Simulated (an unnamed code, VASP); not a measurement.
**TiB in VASP and in the unnamed code**

The input INCAR:

```
SYSTEM = TiB
PREC = Accurate
ENCUT = 520
EDIFF = 1E-6
ISMEAR = 0
SIGMA = 0.1
LREAL = .False.
LASPH = .True.
NELM = 60
ALGO = Normal
ISIF = 2
LWAVE = .False.
LCHARG = .True.
GGA = PS
LELF = .True.
LVHAR = .True.
NBANDS = 40
```

KPOINTS

```
Automatic mesh
0
Gamma
  6 12 8
  0 0 0
```

The input POSCAR:

```
TiB
1.0
    6.0586344547      0.0000000000      0.0000000000
    0.0000000000      3.0329951655      0.0000000000
    0.0000000000      0.0000000000      4.5267600650
Ti B
4 4
Direct
    0.1773861336      0.2500000000      0.1220126270
    0.8226138664      0.7500000000      0.8779873730
    0.3226138664      0.7500000000      0.6220126270
    0.6773861336      0.2500000000      0.3779873730
    0.0301911764      0.2500000000      0.6000783173
    0.9698088236      0.7500000000      0.3999216827
    0.4698088236      0.7500000000      0.1000783173
    0.5301911764      0.2500000000      0.8999216827
```

Input for the unnamed code:

```yaml
crystal:
  lattice:
    - [6.0586344547, 0.0, 0.0]
    - [0.0, 3.0329951655, 0.0]
    - [0.0, 0.0, 4.526760065]
  atoms:
    - { symbol: Ti, position: [0.1773861336, 0.25, 0.122012627] }
    - { symbol: Ti, position: [0.8226138664, 0.75, 0.877987373] }
    - { symbol: Ti, position: [0.3226138664, 0.75, 0.622012627] }
    - { symbol: Ti, position: [0.6773861336, 0.25, 0.377987373] }
    - { symbol: B, position: [0.0301911764, 0.25, 0.6000783173] }
    - { symbol: B, position: [0.9698088236, 0.75, 0.3999216827] }
    - { symbol: B, position: [0.4698088236, 0.75, 0.1000783173] }
    - { symbol: B, position: [0.5301911764, 0.25, 0.8999216827] }
basis:
  ecutwfc: 420
kpoints:
  mp_grid: { grid: [6, 12, 8] }
  band_path:
    path:
      - [[0.0, 0.0, 0.0], [0.5, 0.0, 0.0], [0.5, 0.5, 0.0], [0.0, 0.5, 0.0], [0.0, 0.0, 0.0], [0.0, 0.0, 0.5], [0.5, 0.0, 0.5], [0.5, 0.5, 0.5], [0.0, 0.5, 0.5], [0.0, 0.0, 0.5]]
      - [[0.5, 0.0, 0.0], [0.5, 0.0, 0.5]]
      - [[0.0, 0.5, 0.0], [0.0, 0.5, 0.5]]
      - [[0.5, 0.5, 0.0], [0.5, 0.5, 0.5]]
    npoints: 14
hamiltonian:
  xc: pbesol
scf:
  occupations: { method: gaussian, width: 0.1 }
  n_extra_bands: 20
output:
  forces: true
  stress: true
  eigenvalues: true
  populations: true
  dos: { projected: true, de: 0.02, nscf_kmesh: { grid: [9, 18, 12] } }
  bader: true
  write_density: true
  write_potential: true
  elf: true
  volumetric_format: npy
```

Alike in both runs: task single point; functional PBEsol; k mesh 6 × 12 × 8; occupations gaussian, width 0.1 eV; no spin polarisation.

|  | VASP | unnamed code |
| --- | --- | --- |
| version | VASP 6.6.1 | unnamed code |
| potentials or method | VASP PAW PBE potentials, release 64 (Ti_sv, B) | scalar-relativistic, plane waves, PAW |
| plane-wave cutoff (eV) | 520 | 420 |
| valence electrons in the cell | 60 | 60 |

VASP gave:

```
gap on the k mesh at the Fermi level (eV) : none
pressure (GPa)                            : 0.1
rms of the force components (eV/Å)        : 0.005
```

Q: Which values does the unnamed code return?

A: gap on the k mesh at the Fermi level (eV): none; pressure (GPa): 0.0; rms of the force components (eV/Å): 0.000.

VASP's potentials were made for PBE, not for PBEsol. Atom by atom the forces differ by 0.004 eV/Å (rms over components). A gap of «none» marks a metal or a gap that the smearing closes.

Time and hardware:

|  | VASP | unnamed code |
| --- | --- | --- |
| wall time | not given | 106 s |
| run on | 1 core | 2 threads |
| processor | Intel Xeon Platinum 8488C (Sapphire Rapids) | Arm Neoverse V1 |
| launch command | `mpirun -np 1 vasp_std > vasp.out` | `dft run input.yaml --threads 2 --pin off --max-ram 5120MiB --backend cpu --events-out ev --progress --plain --runs-dir out` |

Each time is that of a single run on a shared host, so it is rough. A run may also have computed things that aren't shown. The unnamed code was a development build. These times show the scale of the cost.
